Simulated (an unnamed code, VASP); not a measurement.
## Two plane-wave programs on Ge2Sb2O

```xyz
5
Lattice="4.8376 0.0000 0.0000 -2.4188 4.1895 0.0000 0.0000 0.0000 5.7558" Properties=species:S:1:pos:R:3 pbc="T T T"
Ge    0.0000    2.7930    0.0000
Ge    2.4188    1.3965    0.0000
Sb    0.0000    2.7930    2.8779
Sb    2.4188    1.3965    2.8779
O     0.0000    0.0000    0.0000
```

Alike in both runs: task relaxation of cell and atoms; functional PBE; k mesh 12 × 12 × 8; occupations gaussian, width 0.1 eV; no spin polarisation.

|  | VASP | unnamed code |
| --- | --- | --- |
| version | VASP 6.6.1 | unnamed code |
| potentials or method | VASP PAW PBE potentials, release 64 (Ge_d, Sb, O) | scalar-relativistic, plane waves, PAW |
| plane-wave cutoff (eV) | 600 | 420 |
| valence electrons in the cell | 44 | 64 |

|  | VASP | unnamed code | unnamed code less VASP |
| --- | --- | --- | --- |
| gap on the k mesh at the Fermi level, each at its own relaxed structure (eV) | none | none | - |
| relaxed volume (Å³/atom) | 23.25 | 23.26 | +0.005 |
| relaxed length of the cell vector where the two differ most in proportion (Å) | 5.764 | 5.768 | +0.0037 |

A gap of «none» marks a metal or a gap that the smearing closes. VASP's potentials hold 44 valence electrons a cell and the unnamed code's 64, so a difference there can come from the potentials and not from the codes.

Neither program's run includes spin-orbit coupling.

Time and hardware:

|  | VASP | unnamed code |
| --- | --- | --- |
| wall time | not given | 57 s |
| run on | 1 core | 1 thread |
| processor | virtual AMD Turin | Intel Xeon 6975P-C (Granite Rapids) |
| launch command | `mpirun -np 1 vasp_std > vasp.out` | `dft run input.yaml --threads 1 --pin off --max-ram 2560MiB --backend cpu --events-out ev --progress --plain --runs-dir out` |

Each time is that of a single run on a host shared with other jobs, which can slow it. The unnamed code's time covers its whole relaxation, of 4 steps. The unnamed code was a development build.
